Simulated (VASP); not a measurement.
Runs of VASP 6.6.1 on AlGaN2. The structure is that of space group P-4m2 (No. 115), or close to it. The cells are those of the table. 

```tsv
task	cell	k mesh	cutoff (eV)	smearing	gap on the mesh (eV)	pressure (GPa)	largest force (eV/Å)
single point	a = 3.139, b = 3.139, c = 4.334 Å, 4 atoms	8 × 8 × 6	520	gaussian 0.02 eV	(a)	4.6	0.09
single point	a = 3.141, b = 3.141, c = 4.424 Å, 4 atoms	6 × 6 × 4	520	gaussian 0.1 eV	3.36	-0.1	-
relaxation of cell and atoms	relaxed from a = 3.141, b = 3.141, c = 4.424 Å, 4 atoms	8 × 8 × 6	600	gaussian 0.02 eV	3.36	0.0	-
single point	a = 3.139, b = 3.139, c = 4.245 Å, 4 atoms	8 × 8 × 6	520	gaussian 0.02 eV	3.74	9.2	0.09
single point	a = 3.201, b = 3.146, c = 4.368 Å, 4 atoms	8 × 8 × 6	520	gaussian 0.02 eV	(c)	-1.7	(b)
```

Alike in all rows: level r2SCAN; potentials or basis VASP PAW PBE potentials, release 64 (Al, Ga_d, N); no spin polarisation.

Q: Estimate the missing entries.

A: (a) 3.56; (b) 0.10; (c) 3.26.

Caveats: the PAW data sets were made with another functional, which shifts forces and pressure a little; the relaxation stopped at its first step, so nothing moved (some runs).

A k mesh can miss the band edges, and the runs leave out spin-orbit coupling on Ga.

Wall time of the runs with 4 atoms in the input: r2SCAN single point (4 runs), 61 s to 2.5 min each; r2SCAN cell relaxation, 2.6 min. They ran on one MPI rank of various Intel Xeon processors. Launch command: `mpirun -np 1 vasp_std > vasp.out`. Each time covers all that its run computed. The hosts were shared with other jobs, which can slow a run.
